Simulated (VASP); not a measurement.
Set up this calculation in VASP 6.6.1, as the native input.

| Property | Result |
| --- | --- |
| Task | single point |
| Functional | PBEsol |
| Dispersion | D4 |
| Potentials or basis | VASP PAW PBE potentials, release 64 (S, Mo_sv) |
| Cutoff | 400 eV |
| k mesh | 9 × 9 × 1 |
| Occupations | gaussian, width 0.04 eV |
| Spin | no spin polarisation |
| Dipole correction | yes |
| Further INCAR settings | ALGO = Normal; EDIFF = 1e-06; NBANDS = 49; NELMDL = -8 |

The structure of MoS2 (w_v.pb) lies in POSCAR:

```
MoS2
1.0
    0.0000000284      5.4129525108      0.0000000000
   -4.6877543980     -2.7064762308      0.0000000000
    0.0000000000      0.0000000000     32.2566439969
S Mo
6 3
Direct
    0.5000000000      0.0000000000      0.5335193633
    0.1666666667      0.3333333333      0.5321000496
    0.8333333333      0.6666666667      0.5372782433
    0.5000000000      0.0000000000      0.6325950623
    0.1666666667      0.3333333333      0.6323433312
    0.8333333333      0.6666666667      0.6327684083
    0.8325066454      0.3331549069      0.5843431214
    0.5006482615      0.6674933546      0.5843431214
    0.1668450931     -0.0006482615      0.5843431214
```

The input as run:

INCAR

```
SYSTEM = MoS2
ALGO = Normal
DIPOL = 0.5 0.5 0.584
EDIFF = 1E-6
ENCUT = 400
GGA = PS
GGA_COMPAT = .False.
IDIPOL = 3
ISIF = 2
ISMEAR = 0
IVDW = 13
LASPH = .True.
LCHARG = .True.
LDIPOL = .True.
LELF = .True.
LREAL = .False.
LVACPOTAV = .True.
LVHAR = .True.
LWAVE = .False.
NBANDS = 49
NELM = 120
NELMDL = -8
PREC = Accurate
SIGMA = 0.04
```

KPOINTS

```
k-points
0
Gamma
  9 9 1
  0 0 0
```

Potentials or basis: VASP PAW PBE potentials, release 64 (S, Mo_sv).

Launch:

```bash
$ cat potpaw_PBE.64/S/POTCAR potpaw_PBE.64/Mo_sv/POTCAR > POTCAR
$ mpirun -np 1 vasp_std > vasp.out
```

Results of the run:

The largest force is 1.691 eV/Å. The band gap on the k mesh is 1.84 eV, the dispersion energy per atom is -0.171 eV and the ionisation potential of the upper face is 5.91 eV.

Caveat: the PAW data sets were made with another functional, which shifts forces and pressure a little.

Wall time 13 min on 1 thread of Intel(R) Xeon(R) Platinum 8259CL CPU @ 2.50GHz (Skylake/Cascade Lake), with other jobs on the host, peak memory 0.74 GiB.
